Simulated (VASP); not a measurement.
Here is a VASP 6.6.1 calculation.

The input POSCAR:

```
PdS2
1.0
    3.5132982761      0.0000000000      0.0000000000
   -1.7566491380      3.0578185860      0.0000000000
    0.0000000000      0.0000000000     29.7412674448
Pd S
1 2
Direct
    0.0000000000      0.0000000000      0.3026098339
    0.3328462129      0.6656924259      0.3446513168
    0.6671537871      0.3343075741      0.2605683510
```

The input INCAR.step1:

```
SYSTEM = PdS2
ALGO = Normal ; DIPOL = 0.5 0.5 0.303
EDIFF = 1E-5 ; ENCUT = 400
GGA = PE ; GGA_COMPAT = .False.
IDIPOL = 3 ; ISIF = 2
ISMEAR = 0 ; LASPH = .True.
LCHARG = .False. ; LDIPOL = .True.
LREAL = .False. ; LWAVE = .True.
NBANDS = 18 ; NELM = 120
NELMDL = -8 ; PREC = Accurate
SIGMA = 0.01
```

INCAR.step2

```
SYSTEM = PdS2
ALGO = Normal ; DIPOL = 0.5 0.5 0.303
EDIFF = 1E-6 ; ENCUT = 400
GGA = PE ; GGA_COMPAT = .False.
HFSCREEN = 0.2079 ; IDIPOL = 3
ISIF = 2 ; ISMEAR = 0
ISTART = 1 ; LASPH = .True.
LCHARG = .False. ; LDIPOL = .True.
LHFCALC = .True. ; LREAL = .False.
LWAVE = .False. ; NBANDS = 18
NELM = 120 ; PREC = Accurate
PRECFOCK = Normal ; SIGMA = 0.01
```

File KPOINTS:

```
k-points
0
Gamma
  6 6 1
  0 0 0
```

Potentials or basis: VASP PAW PBE potentials, release 64 (Pd, S).

Run with:

```console
$ cat potpaw_PBE.64/Pd/POTCAR potpaw_PBE.64/S/POTCAR > POTCAR
$ cp INCAR.step1 INCAR
$ mpirun -np 1 vasp_std > vasp.out
$ cp INCAR.step2 INCAR
$ mpirun -np 1 vasp_std > vasp.out
```

(1) Estimate the largest force.

(2) Estimate the band gap on the k mesh.

Answers

(1) 0.329 eV/Å.

(2) 2.02 eV (least direct gap 2.23 eV).

Caveat: the cell differs from its parent crystal (uniaxial y strain +0.5%); the PAW data sets were made with another functional, which shifts forces and pressure a little.

Time and hardware: the HSE06 single point behind this (3 atoms in its input) needed 40 min on one MPI rank of Intel Xeon 8259CL. The host was shared, so the time is rough.
